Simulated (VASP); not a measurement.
# HfO2 (P1) in VASP: single point with PBE0

Aim: the single point of HfO2 with PBE0.

Program: VASP 6.6.1. These are calculated values, not measurements. Logs are shortened: lines on timing, memory, paths and dates and some standing lists are left out, and cuts for length are marked.

### 1 The cell of the first run

The typed cell holds 3 atoms: a = 3.487 Å, b = 3.487 Å, c = 3.487 Å, α = 60.00°, β = 60.00°, γ = 60.00°.

### 2 Single point, PBE0

POSCAR

```
HfO2
1.0
    0.0000000000      2.4655750000      2.4655750000
    2.4655750000      0.0000000000      2.4655750000
    2.4655750000      2.4655750000      0.0000000000
Hf O
1 2
Direct
    0.0000000000      0.0000000000      0.0000000000
    0.2650000000      0.2500000000      0.2400000000
    0.7500000000      0.7700000000      0.7450000000
```

INCAR.step1

```
PREC     = Accurate       # precision mode
ENCUT    = 520            # plane-wave cutoff, eV
EDIFF    = 1E-5           # SCF threshold, eV
ISMEAR   = 0              # smearing method
SIGMA    = 0.01           # smearing width, eV
LREAL    = False          # projectors in reciprocal space
LASPH    = True           # aspherical terms in the spheres
NELM     = 120            # most SCF steps
ALGO     = Normal         # electronic algorithm
ISIF     = 2              # what is computed and relaxed
LWAVE    = True           # write WAVECAR
LCHARG   = False          # write CHGCAR
NBANDS   = 18             # bands
GGA      = PE             # functional
GGA_COMPAT= False
```

INCAR.step2

```
PREC     = Accurate       # precision mode
ENCUT    = 520            # plane-wave cutoff, eV
EDIFF    = 1E-6           # SCF threshold, eV
ISMEAR   = 0              # smearing method
SIGMA    = 0.01           # smearing width, eV
LREAL    = False          # projectors in reciprocal space
LASPH    = True           # aspherical terms in the spheres
NELM     = 120            # most SCF steps
ALGO     = Normal         # electronic algorithm
ISIF     = 2              # what is computed and relaxed
LWAVE    = False          # write WAVECAR
LCHARG   = False          # write CHGCAR
GGA      = PE             # functional
LHFCALC  = True           # exact exchange
AEXX     = 0.25           # exact-exchange fraction
PRECFOCK = Normal       
NBANDS   = 18             # bands
ISTART   = 1            
GGA_COMPAT= False
```

KPOINTS

```
Automatic mesh
0
Gamma
  2 2 2
```

Potentials or basis: VASP PAW PBE potentials, release 64 (Hf_pv, O).

Launch:

```console
$ cat potpaw_PBE.64/Hf_pv/POTCAR potpaw_PBE.64/O/POTCAR > POTCAR
$ cp INCAR.step1 INCAR
$ mpirun -np 1 vasp_std > vasp.out
$ cp INCAR.step2 INCAR
$ mpirun -np 1 vasp_std > vasp.out
```

OUTCAR:

```text
PREC = Accurate
   ENCUT = 520
   EDIFF = 1E-6
   ISMEAR = 0
   LREAL = False
   LASPH = True
   NELM = 120
   ISIF = 2
   GGA = PE
   LHFCALC = True
   AEXX = 0.25
   PRECFOCK = Normal
   ISTART = 1

 ion  position               nearest neighbor table
   1  0.000  0.000  0.000-   2 2.09   3 2.09   3 2.12   2 2.14   3 2.14   2 2.15   2 2.16   3 2.19

   2  0.265  0.250  0.240-   1 2.09   1 2.14   1 2.15   1 2.16
   3  0.750  0.770  0.745-   1 2.09   1 2.12   1 2.14   1 2.19

  LATTYP: Found a face centered cubic cell.
 ALAT       =     4.9311500000

  Lattice vectors:

 A1 = (   0.0000000000,   2.4655750000,   2.4655750000)
 A2 = (   2.4655750000,   0.0000000000,   2.4655750000)
 A3 = (   2.4655750000,   2.4655750000,   0.0000000000)

Analysis of symmetry for initial positions (statically):
=====================================================================
 Subroutine PRICEL returns:
 Original cell was already a primitive cell.

 Routine SETGRP: Setting up the symmetry group for a
 face centered cubic supercell.

 Subroutine GETGRP returns: Found  1 space group operations
 (whereof  1 operations were pure point group operations)
 out of a pool of 48 trial point group operations.

The static configuration has the point symmetry C_1 .

Analysis of symmetry for dynamics (positions and initial velocities):
=====================================================================
 Subroutine PRICEL returns:
 Original cell was already a primitive cell.

 Routine SETGRP: Setting up the symmetry group for a
 face centered cubic supercell.

 Subroutine GETGRP returns: Found  1 space group operations
 (whereof  1 operations were pure point group operations)
 out of a pool of 48 trial point group operations.

The dynamic configuration has the point symmetry C_1 .

 Subroutine INISYM returns: Found  1 space group operations
 (whereof  1 operations are pure point group operations),
 and found     1 'primitive' translations

----------------------------------------------------------------------------------------

                                     Primitive cell

  volume of cell :      29.9768

  direct lattice vectors                    reciprocal lattice vectors
     0.000000000  2.465575000  2.465575000    -0.202792452  0.202792452  0.202792452
     2.465575000  0.000000000  2.465575000     0.202792452 -0.202792452  0.202792452
[... 78 lines left out ...]
   POTIM  = 0.5000    time-step for ionic-motion
   TEBEG  =    0.0;   TEEND  =   0.0 temperature during run
   PSTRESS=    0.0 pullay stress
   NELECT =      22.0000    total number of electrons
   NUPDOWN=      -1.0000    fix difference up-down
   EMIN   =  10.00;   EMAX   =-10.00  energy-range for DOS
   EFERMI =   0.00;   METHOD = LEGACY
   ISMEAR =     0;   SIGMA  =   0.01  broadening in eV -4-tet -1-fermi 0-gaus
   EFERMI_NEDOS =   21; number of points for ismear=-14 and -15
   IALGO  =     38    algorithm
   IMIX   =      1    mixing-type and parameters
     AMIX     =   0.40;   BMIX     =  1.00
     AMIX_MAG =   1.60;   BMIX_MAG =  1.00
  volume/ion in A,a.u.               =       9.99        67.43
  Fermi-wavevector in a.u.,A,eV,Ry     =   1.476684  2.790528 29.668796  2.180595
  Thomas-Fermi vector in A             =   2.591180
   LORBIT       =      0    0 simple, 1 ext, 2 COOP (PROOUT), +10 PAW based schemes
   GGA     = PE    functional components
   LHFCALC =     T    Hartree Fock is set to
   PRECFOCK=normal    Normal, Fast or Accurate (Low or Medium for compatibility)
   ENCUT4O =  -1.0   cutoff for four orbital integrals eV
   NKREDX  =     1    reduce k-point grid by
   NKREDY  =     1    reduce k-point grid by
   NKREDZ  =     1    reduce k-point grid by
   AEXX    =    0.2500 exact exchange contribution
   HFSCREEN=    0.0000 screening length (either q_TF or 0.3 A-1)
   HFSCREENC=   0.0000 screening length for correlation (either q_TF or 0.3 A-1)
   ENCUTFOCK=  -1.0 apply spherical cutoff to Coloumb kernel
   IVDW    =     0    specifies the selected vdW correction
   LEPSILON=     F    determine dielectric tensor
   LRPA    =     F    only Hartree local field effects (RPA)
 non-spin polarized calculation
 Gauss-broadening in eV      SIGMA  =   0.01
  energy-cutoff  :      520.00
  volume of cell :       29.98
 maximum number of plane-waves:       869
 NGX is ok and might be reduce to    28
  NGX = 20; NGY = 20; NGZ = 20

 number of electron      22.0000002 magnetization

 Free energy of the ion-electron system (eV)
  ---------------------------------------------------
  ext. energy  EPLUGINS =         0.00000000
  ---------------------------------------------------
  free energy    TOTEN  =       -38.15413676 eV

  energy without entropy =      -38.15413676  energy(sigma->0) =      -38.15413676

 E-fermi :   3.7434     XC(G=0):  -9.6415

 val. band max:        3.5996328881   @ k =   0.0000   0.5000   0.5000
 cond. band min:       9.9682924867   @ k =   0.0000   0.5000   0.5000
 fundamental gap:      6.3686595986
 Fermi energy:         3.7434465136

 k-point     1 :       0.0000    0.0000    0.0000
  band No.  band energies     occupation
      1     -27.3731      2.00000
      2     -27.3726      2.00000
      3     -27.3702      2.00000
      4     -17.3817      2.00000
      5     -13.6899      2.00000
      6      -2.8562      2.00000
[... 145 lines left out ...]
      5     -14.4770      2.00000
      6      -3.9588      2.00000
[... 10 lines left out ...]
     17      20.4103      0.00000
     18      20.5144      0.00000

------------------------ aborting loop because EDIFF is reached ----------------------------------------

  FORCE on cell =-STRESS in cart. coord.  units (eV):
  Direction    XX          YY          ZZ          XY          YZ          ZX
  --------------------------------------------------------------------------------------
  -------------------------------------------------------------------------------------
  Total        4.2525841      4.1836645      4.1648936      0.1499514      0.8107356     -0.3018287
  in kB      227.2892210    223.6056556    222.6024011      8.0145020     43.3316425    -16.1319345
  external PRESSURE =     224.4990925 kB  Pullay stress =       0.0000000 kB

 VOLUME and BASIS-vectors are now :
 -----------------------------------------------------------------------------
  energy-cutoff  :      520.00
  volume of cell :       29.98
      direct lattice vectors                 reciprocal lattice vectors
     0.000000000  2.465575000  2.465575000    -0.202792452  0.202792452  0.202792452
     2.465575000  0.000000000  2.465575000     0.202792452 -0.202792452  0.202792452
     2.465575000  2.465575000  0.000000000     0.202792452  0.202792452 -0.202792452

 POSITION                                       TOTAL-FORCE (eV/Angst)
 -----------------------------------------------------------------------------------
      0.00000      0.00000      0.00000        -0.016726      0.097971      0.140356
      1.20813      1.24512      1.26977         0.788601     -0.337448      0.055935
      3.73535      3.68603      3.74767        -0.771875      0.239478     -0.196291
 -----------------------------------------------------------------------------------
    total drift:                               -0.000005      0.000169     -0.000009

  FREE ENERGIE OF THE ION-ELECTRON SYSTEM (eV)
  ---------------------------------------------------
  free  energy   TOTEN  =       -38.1541367577 eV

  energy  without entropy=      -38.1541367577  energy(sigma->0) =      -38.15413676
```

OUTCAR.step1:

```text
PREC = Accurate
   ENCUT = 520
   EDIFF = 1E-5
   ISMEAR = 0
   LREAL = False
[... 376 lines left out ...]
      0.00000      0.00000      0.00000        -0.025243      0.099917      0.087621
      1.20813      1.24512      1.26977         0.772434     -0.330090      0.077992
      3.73535      3.68603      3.74767        -0.747190      0.230173     -0.165613
 -----------------------------------------------------------------------------------
    total drift:                               -0.000089      0.000332     -0.000651

  FREE ENERGIE OF THE ION-ELECTRON SYSTEM (eV)
  ---------------------------------------------------
  free  energy   TOTEN  =       -29.4195487937 eV

  energy  without entropy=      -29.4195487937  energy(sigma->0) =      -29.41954879
```

OSZICAR.step1:

```text
N       E                     dE             d eps       ncg     rms          rms(c)
DAV:   1     0.905080039514E+02    0.90508E+02   -0.12894E+04   288   0.122E+03
DAV:   2    -0.319806787613E+02   -0.12249E+03   -0.11817E+03   384   0.292E+02
DAV:   3    -0.354368712480E+02   -0.34562E+01   -0.34448E+01   316   0.431E+01
DAV:   4    -0.354554492917E+02   -0.18578E-01   -0.18575E-01   336   0.361E+00
DAV:   5    -0.354555693107E+02   -0.12002E-03   -0.12001E-03   352   0.262E-01    0.596E+01
DAV:   6    -0.295164919774E+02    0.59391E+01   -0.19155E+01   300   0.328E+01    0.534E+01
DAV:   7    -0.294515512889E+02    0.64941E-01   -0.68225E-01   320   0.647E+00    0.351E+01
DAV:   8    -0.294305441997E+02    0.21007E-01   -0.19117E-01   320   0.413E+00    0.759E+00
DAV:   9    -0.294194991029E+02    0.11045E-01   -0.48594E-02   316   0.165E+00    0.202E+00
DAV:  10    -0.294194762673E+02    0.22836E-04   -0.18094E-03   332   0.348E-01    0.328E-01
DAV:  11    -0.294195393513E+02   -0.63084E-04   -0.19282E-04   328   0.114E-01    0.158E-01
DAV:  12    -0.294195487937E+02   -0.94424E-05   -0.37777E-05   340   0.442E-02
   1 F= -.29419549E+02 E0= -.29419549E+02  d E =-.238608E-49
```

It took 1.9 min on 1 thread of Intel Xeon Platinum 8259CL at 2.50GHz (Skylake/Cascade Lake), shared host; peak memory 0.16 GiB.

What came out:

```
Free energy            : -38.1541 eV
Pressure               : 22.4 GPa
Largest force          : 0.860 eV/Å
Band gap on the k mesh : 6.37 eV, direct
```

Forces in eV/Å, atoms in the order of the input:
```
Hf  -0.017  0.098  0.140
O    0.789 -0.337  0.056
O   -0.772  0.239 -0.196
```

Stress tensor (GPa, compression positive):
```
22.73  0.80 -1.61
 0.80 22.36  4.33
-1.61  4.33 22.26
```

Caveat: the k points lie up to 1.10 Å⁻¹ apart; the PAW data sets were made with another functional, which shifts forces and pressure a little; spin-orbit coupling is left out, which moves the levels of the heavy elements.
